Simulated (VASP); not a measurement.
# GaSb (Immm) in VASP: a series of runs

GaSb is run at these levels: PBE; tasks: single point.

Program: VASP 6.6.1. These are calculated values, not measurements. Logs are shortened: lines on timing, memory, paths and dates and some standing lists are left out, and cuts for length are marked.

## Step 1: The cell of the first run

It takes space group Immm (No. 71, orthorhombic). Conventional cell: a = 3.335 Å, b = 5.250 Å, c = 5.478 Å, α = 90.00°, β = 90.00°, γ = 90.00°. Within 3.6 Å of Ga (site symmetry mmm) lie 6 Sb at 2.74 to 3.11 Å and 2 Ga at 3.33 Å. Sb (site symmetry mmm) has 6 Ga at 2.74 to 3.11 Å and 2 Sb at 3.33 Å within 3.6 Å.

## Step 2: Single point, PBE

Input file INCAR:

```
PREC = Accurate ; ENCUT = 520
EDIFF = 1E-6 ; ISMEAR = 0
SIGMA = 0.15 ; LREAL = F
LASPH = T ; NELM = 80
ALGO = Normal ; ISIF = 2
LWAVE = F ; LCHARG = F
GGA = PE ; NBANDS = 16
```

Input file KPOINTS:

```
regular mesh
0
Gamma
  16 16 16
```

Input file POSCAR:

```
GaSb
1.0
   -1.6673112039      2.6251274564      2.7388012409
    1.6673112039     -2.6251274564      2.7388012409
    1.6673112039      2.6251274564     -2.7388012409
Ga Sb
1 1
Direct
    0.0000000000      0.0000000000      0.0000000000
    0.5000000000      0.5000000000      0.0000000000
```

Potentials or basis: VASP PAW PBE potentials, release 64 (Ga_d, Sb).

Command:

```console
> cat potpaw_PBE.64/Ga_d/POTCAR potpaw_PBE.64/Sb/POTCAR > POTCAR
> mpirun -np 1 vasp_std > vasp.out
```

OUTCAR:

```text
PREC = Accurate
   ENCUT = 520
   EDIFF = 1E-6
   ISMEAR = 0
   LREAL = F
   LASPH = T
   NELM = 80
   ISIF = 2
   GGA = PE

 ion  position               nearest neighbor table
   1  0.000  0.000  0.000-   2 2.74   2 2.74   2 3.11   2 3.11   2 3.11   2 3.11
   2  0.500  0.500  0.000-   1 2.74   1 2.74   1 3.11   1 3.11   1 3.11   1 3.11

  LATTYP: Found a body centered orthorhombic cell.
 ALAT       =     3.3346224078
 B/A-ratio  =     1.5744675920
 C/A-ratio  =     1.6426454968

  Lattice vectors:

 A1 = (  -1.6673112039,   2.6251274564,   2.7388012409)
 A2 = (   1.6673112039,  -2.6251274564,   2.7388012409)
 A3 = (   1.6673112039,   2.6251274564,  -2.7388012409)

Analysis of symmetry for initial positions (statically):
=====================================================================
 Subroutine PRICEL returns:
 Original cell was already a primitive cell.

 Routine SETGRP: Setting up the symmetry group for a
 body centered orthorhombic supercell.

 Subroutine GETGRP returns: Found  8 space group operations
 (whereof  8 operations were pure point group operations)
 out of a pool of  8 trial point group operations.

The static configuration has the point symmetry D_2h.

Analysis of symmetry for dynamics (positions and initial velocities):
=====================================================================
 Subroutine PRICEL returns:
 Original cell was already a primitive cell.

 Routine SETGRP: Setting up the symmetry group for a
 body centered orthorhombic supercell.

 Subroutine GETGRP returns: Found  8 space group operations
 (whereof  8 operations were pure point group operations)
 out of a pool of  8 trial point group operations.

The dynamic configuration has the point symmetry D_2h.

 Subroutine INISYM returns: Found  8 space group operations
 (whereof  8 operations are pure point group operations),
 and found     1 'primitive' translations

----------------------------------------------------------------------------------------

                                     Primitive cell

  volume of cell :      47.9499

  direct lattice vectors                    reciprocal lattice vectors
    -1.667311204  2.625127456  2.738801241     0.000000000  0.190466942  0.182561623
     1.667311204 -2.625127456  2.738801241     0.299884028  0.000000000  0.182561623
[... 83 lines left out ...]
   ENCUT  =  520.0 eV  38.22 Ry    6.18 a.u.   7.70  7.70  7.70*2*pi/ulx,y,z
   NELM   =     80;   NELMIN=  2; NELMDL= -5     # of ELM steps
   EDIFF  = 0.1E-05   stopping-criterion for ELM
   LREAL  =      F    real-space projection
   EDIFFG = 0.1E-04   stopping-criterion for IOM
   NSW    =      0    number of steps for IOM
   IBRION =     -1    ionic relax: 0-MD 1-quasi-New 2-CG
   NFREE  =      0    steps in history (QN), initial steepest desc. (CG)
   ISIF   =      2    stress and relaxation
   ISYM   =      2    0-nonsym 1-usesym 2-fastsym
   POTIM  = 0.5000    time-step for ionic-motion
   TEBEG  =    0.0;   TEEND  =   0.0 temperature during run
   PSTRESS=    0.0 pullay stress
   NELECT =      18.0000    total number of electrons
   NUPDOWN=      -1.0000    fix difference up-down
   EMIN   =  10.00;   EMAX   =-10.00  energy-range for DOS
   EFERMI =   0.00;   METHOD = LEGACY
   ISMEAR =     0;   SIGMA  =   0.15  broadening in eV -4-tet -1-fermi 0-gaus
   EFERMI_NEDOS =   21; number of points for ismear=-14 and -15
   IALGO  =     38    algorithm
   IMIX   =      4    mixing-type and parameters
     AMIX     =   0.40;   BMIX     =  1.00
     AMIX_MAG =   1.60;   BMIX_MAG =  1.00
  volume/ion in A,a.u.               =      23.97       161.79
  Fermi-wavevector in a.u.,A,eV,Ry     =   1.180964  2.231697 18.975703  1.394675
  Thomas-Fermi vector in A             =   2.317246
   LORBIT       =      0    0 simple, 1 ext, 2 COOP (PROOUT), +10 PAW based schemes
   GGA     = PE    functional components
   LHFCALC =     F    Hartree Fock is set to
   AEXX    =    0.0000 exact exchange contribution
   IVDW    =     0    specifies the selected vdW correction
   LEPSILON=     F    determine dielectric tensor
   LRPA    =     F    only Hartree local field effects (RPA)
 non-spin polarized calculation
 Gauss-broadening in eV      SIGMA  =   0.15
  energy-cutoff  :      520.00
  volume of cell :       47.95
 maximum number of plane-waves:      1310
   NGX = 15   NGY = 15   NGZ = 15

 number of electron      18.0000009 magnetization

 Free energy of the ion-electron system (eV)
  ---------------------------------------------------
  ext. energy  EPLUGINS =         0.00000000
  ---------------------------------------------------
  free energy    TOTEN  =        -6.91569143 eV

  energy without entropy =       -6.90605662  energy(sigma->0) =       -6.91087403

 E-fermi :   6.6408     XC(G=0): -10.2634

 val. band max:        6.6397047910   @ k =  -0.1875   0.2500   0.0625
 cond. band min:       6.6545582716   @ k =   0.3750   0.3750   0.0000
 fundamental gap:      0.0148534806
 Fermi energy:         6.6408287198

 k-point     1 :       0.0000    0.0000    0.0000
  band No.  band energies     occupation
      1      -8.3515      2.00000
      2      -8.2905      2.00000
      3      -8.2825      2.00000
      4      -8.2801      2.00000
      5      -8.2577      2.00000
      6      -5.3290      2.00000
[... 433 lines left out ...]
      3      -8.2819      2.00000
      4      -8.2805      2.00000
      5      -8.2587      2.00000
      6      -5.1828      2.00000
[... 8 lines left out ...]
     15      15.6090      0.00000
     16      16.2861      0.00000

 [... further k-points ...]

------------------------ aborting loop because EDIFF is reached ----------------------------------------

  FORCE on cell =-STRESS in cart. coord.  units (eV):
  Direction    XX          YY          ZZ          XY          YZ          ZX
  --------------------------------------------------------------------------------------
  -------------------------------------------------------------------------------------
  Total       -0.7601387     -0.6395293      2.2747385     -0.0000000      0.0000000      0.0000000
  in kB      -25.3989570    -21.3689645     76.0071583     -0.0000000      0.0000000      0.0000000
  external PRESSURE =       9.7464123 kB  Pullay stress =       0.0000000 kB

 VOLUME and BASIS-vectors are now :
 -----------------------------------------------------------------------------
  energy-cutoff  :      520.00
  volume of cell :       47.95
      direct lattice vectors                 reciprocal lattice vectors
    -1.667311204  2.625127456  2.738801241     0.000000000  0.190466942  0.182561623
     1.667311204 -2.625127456  2.738801241     0.299884028  0.000000000  0.182561623
     1.667311204  2.625127456 -2.738801241     0.299884028  0.190466942  0.000000000

 POSITION                                       TOTAL-FORCE (eV/Angst)
 -----------------------------------------------------------------------------------
      0.00000      0.00000      0.00000         0.000000      0.000000     -0.000000
      0.00000      0.00000      2.73880        -0.000000     -0.000000      0.000000
 -----------------------------------------------------------------------------------
    total drift:                                0.000000      0.000000      0.000000

  FREE ENERGIE OF THE ION-ELECTRON SYSTEM (eV)
  ---------------------------------------------------
  free  energy   TOTEN  =        -6.9156914348 eV

  energy  without entropy=       -6.9060566184  energy(sigma->0) =       -6.91087403
```

It took 11 min on 1 thread of Intel Xeon 8259CL, shared host; peak memory 0.55 GiB.

Results:

- Free energy: -6.9157 eV
- Pressure: 1.0 GPa
- Band gap on the k mesh: zero (bands 9 and 10 overlap by 5.14 eV)

Stress tensor (GPa, compression positive):
```
-2.54  0.00  0.00
 0.00 -2.14  0.00
 0.00  0.00  7.60
```

Caveat: the cell differs from its parent crystal (strain +e along x and -e along y +0.0133, strain +e along z and -e/2 along x and y -0.0500); the stress differs along the axes, from -3 to 8 GPa; spin-orbit coupling is left out, which moves the levels of the heavy elements.

## Step 3: Single point, PBE

Input file INCAR:

```
SYSTEM = GaSb
PREC = Accurate
ENCUT = 520
EDIFF = 1E-6
ISMEAR = 0
SIGMA = 0.15
LREAL = .False.
LASPH = .True.
NELM = 60
ALGO = Normal
ISIF = 2
LWAVE = .False.
LCHARG = .False.
GGA = PE
NBANDS = 16
```

Input file KPOINTS:

```
regular mesh
0
Gamma
  16 16 16
  0 0 0
```

Input file POSCAR:

```
GaSb
1.0
   -1.5870207675      2.4953890232      3.0270961083
    1.5870207675     -2.4953890232      3.0270961083
    1.5870207675      2.4953890232     -3.0270961083
Ga Sb
1 1
Direct
    0.0000000000      0.0000000000      0.0000000000
    0.5000000000      0.5000000000      0.0000000000
```

Potentials or basis: VASP PAW PBE potentials, release 64 (Ga_d, Sb).

Command:

```console
> cat potpaw_PBE.64/Ga_d/POTCAR potpaw_PBE.64/Sb/POTCAR > POTCAR
> mpirun -np 1 vasp_std > vasp.out
```

OUTCAR:

```text
SYSTEM = GaSb
   PREC = Accurate
   ENCUT = 520
   EDIFF = 1E-6
   ISMEAR = 0
   LREAL = .False.
   LASPH = .True.
   NELM = 60
   ISIF = 2
   GGA = PE

 ion  position               nearest neighbor table
   1  0.000  0.000  0.000-   2 2.96   2 2.96   2 2.96   2 2.96   2 3.03   2 3.03
   2  0.500  0.500  0.000-   1 2.96   1 2.96   1 2.96   1 2.96   1 3.03   1 3.03

  LATTYP: Found a body centered orthorhombic cell.
 ALAT       =     3.1740415350
 B/A-ratio  =     1.5723732634
 C/A-ratio  =     1.9074080001

  Lattice vectors:

[... 644 lines left out ...]

  FORCE on cell =-STRESS in cart. coord.  units (eV):
  Direction    XX          YY          ZZ          XY          YZ          ZX
  --------------------------------------------------------------------------------------
  -------------------------------------------------------------------------------------
  Total        0.9374423      1.0926789     -1.3667970     -0.0000000      0.0000000      0.0000000
  in kB       31.3218956     36.5086761    -45.6675306     -0.0000000      0.0000000      0.0000000
  external PRESSURE =       7.3876804 kB  Pullay stress =       0.0000000 kB

 VOLUME and BASIS-vectors are now :
 -----------------------------------------------------------------------------
  energy-cutoff  :      520.00
  volume of cell :       47.95
      direct lattice vectors                 reciprocal lattice vectors
    -1.587020768  2.495389023  3.027096108     0.000000000  0.200369560  0.165174802
     1.587020768 -2.495389023  3.027096108     0.315055739  0.000000000  0.165174802
     1.587020768  2.495389023 -3.027096108     0.315055739  0.200369560  0.000000000

 POSITION                                       TOTAL-FORCE (eV/Angst)
 -----------------------------------------------------------------------------------
      0.00000      0.00000      0.00000        -0.000000     -0.000000     -0.000000
      0.00000      0.00000      3.02710         0.000000      0.000000      0.000000
 -----------------------------------------------------------------------------------
    total drift:                                0.000000      0.000000      0.000000

  FREE ENERGIE OF THE ION-ELECTRON SYSTEM (eV)
  ---------------------------------------------------
  free  energy   TOTEN  =        -6.9254860084 eV

  energy  without entropy=       -6.9155755658  energy(sigma->0) =       -6.92053079
```

stdout:

```text
POSCAR found type information on POSCAR GaSb
 POSCAR found :  2 types and       2 ions
 scaLAPACK will be used
 LDA part: xc-table for (Slater+PW92), standard interpolation
 POSCAR, INCAR and KPOINTS ok, starting setup
 FFT: planning ... GRIDC
 FFT: planning ... GRID_SOFT
 FFT: planning ... GRID
 WAVECAR not read
 entering main loop
```

Run time: 13 min. Hardware: 1 thread of Intel Xeon 8259CL, shared host; peak memory 0.55 GiB.

What came out:

```
Free energy            : -6.9255 eV
Pressure               : 0.7 GPa
Band gap on the k mesh : zero (bands 9 and 10 overlap by 5.59 eV)
```

Stress tensor (GPa, compression positive):
```
 3.13  0.00  0.00
 0.00  3.65  0.00
 0.00  0.00 -4.57
```

Levels at points of the mesh, in eV from the Fermi level:
| k point | band 6 | band 7 | band 8 | band 9 | band 10 | band 11 | band 12 | band 13 |
| --- | --- | --- | --- | --- | --- | --- | --- | --- |
| (0.00, 0.00, 0.00) | -11.99 | -2.74 | -2.47 | -0.85 | 3.70 | 4.46 | 4.70 | 8.02 |
| (0.50, 0.00, 0.00) | -10.50 | -8.05 | -0.50 | 1.01 | 3.16 | 3.82 | 4.28 | 6.43 |
| (0.00, 0.50, 0.00) | -8.26 | -6.31 | -1.26 | -0.27 | 0.11 | 1.11 | 2.10 | 2.94 |
| (0.50, 0.50, 0.00) | -7.99 | -5.11 | -3.52 | -2.68 | -1.55 | 3.15 | 5.27 | 7.41 |
| (0.50, 0.50, 0.50) | -9.73 | -5.33 | -5.11 | -4.58 | 2.61 | 6.51 | 9.00 | 10.11 |

Caveat: the cell differs from its parent crystal (strain +e along x and -e along y +0.0133, strain +e along z and -e/2 along x and y +0.0500); the stress differs along the axes, from -5 to 4 GPa; spin-orbit coupling is left out, which moves the levels of the heavy elements.

## Step 4: Single point, PBE

Input file INCAR:

```
SYSTEM = GaSb
PREC     = Accurate       ! precision mode
ENCUT    = 520            ! plane-wave cutoff, eV
EDIFF    = 1E-6           ! SCF threshold, eV
ISMEAR   = 0              ! smearing method
SIGMA    = 0.15           ! smearing width, eV
LREAL    = .False.        ! projectors in reciprocal space
LASPH    = .True.         ! aspherical terms in the spheres
NELM     = 100            ! most SCF steps
ALGO     = Normal         ! electronic algorithm
ISIF     = 2              ! what is computed and relaxed
LWAVE    = .False.        ! write WAVECAR
LCHARG   = .True.         ! write CHGCAR
GGA      = PE             ! functional
LELF     = .True.         ! ELF
LVHAR    = .True.       
NBANDS   = 16             ! bands
```

KPOINTS is that of step 3.

Input file POSCAR:

```
GaSb
1.0
   -1.5443062553      2.5644098696      3.0270961083
    1.5443062553     -2.5644098696      3.0270961083
    1.5443062553      2.5644098696     -3.0270961083
Ga Sb
1 1
Direct
    0.0000000000      0.0000000000      0.0000000000
    0.5000000000      0.5000000000      0.0000000000
```

Command:

```console
> cat potpaw_PBE.64/Ga_d/POTCAR potpaw_PBE.64/Sb/POTCAR > POTCAR
> mpirun -np 1 vasp_std > vasp.out
```

It took 12 min on 1 thread of Intel Xeon 8259CL, shared host; peak memory 0.55 GiB.

It converged, with:

* Free energy: -6.9238 eV
* Pressure: 0.8 GPa
* Band gap on the k mesh: zero (bands 9 and 10 overlap by 5.14 eV)

Stress tensor (GPa, compression positive):
```
 3.98  0.00  0.00
 0.00  3.09  0.00
 0.00  0.00 -4.69
```

Levels at points of the mesh, in eV from the Fermi level:
```tsv
k point	band 7	band 8	band 9	band 10	band 11	band 12
(0.00, 0.00, 0.00)	-3.19	-2.62	-1.17	3.46	4.69	5.20
(0.50, 0.00, 0.00)	-8.11	-0.62	0.92	2.59	3.27	4.94
(0.00, 0.50, 0.00)	-6.15	-1.56	-0.23	-0.16	1.13	2.24
(0.50, 0.50, 0.00)	-5.12	-3.33	-2.60	-1.43	3.21	4.75
(0.50, 0.50, 0.50)	-5.66	-5.12	-4.75	3.39	7.21	8.66
```

Caveat: the cell differs from its parent crystal (strain +e along x and -e along y -0.0133, strain +e along z and -e/2 along x and y +0.0500); the stress differs along the axes, from -5 to 4 GPa; spin-orbit coupling is left out, which moves the levels of the heavy elements.

## Step 5: The runs side by side

| cell | gap on the mesh (eV) | pressure (GPa) |
| --- | --- | --- |
| a = 4.144 Å, angles 132.5, 101.4, 97.3°, 2 atoms | none | 1.0 |
| a = 4.232 Å, angles 135.9, 107.7, 88.7°, 2 atoms | none | 0.7 |
| a = 4.257 Å, angles 137.5, 105.9, 89.4°, 2 atoms | none | 0.8 |

Alike in all rows: task single point; level PBE; potentials or basis VASP PAW PBE potentials, release 64 (Ga_d, Sb); no spin polarisation; k mesh 16 × 16 × 16; cutoff (eV) 520; smearing gaussian 0.15 eV.

Caveats: spin-orbit coupling is left out, which moves the levels of the heavy elements; the stress differs along the axes, from -5 to 4 GPa (at least some runs); the stress differs along the axes, from -3 to 8 GPa (at least some runs).

Total energies depend on the potentials used, so only differences within one code and one set of settings carry meaning.

The gap in the log of VASP goes by the Fermi energy; the results here count the filled bands.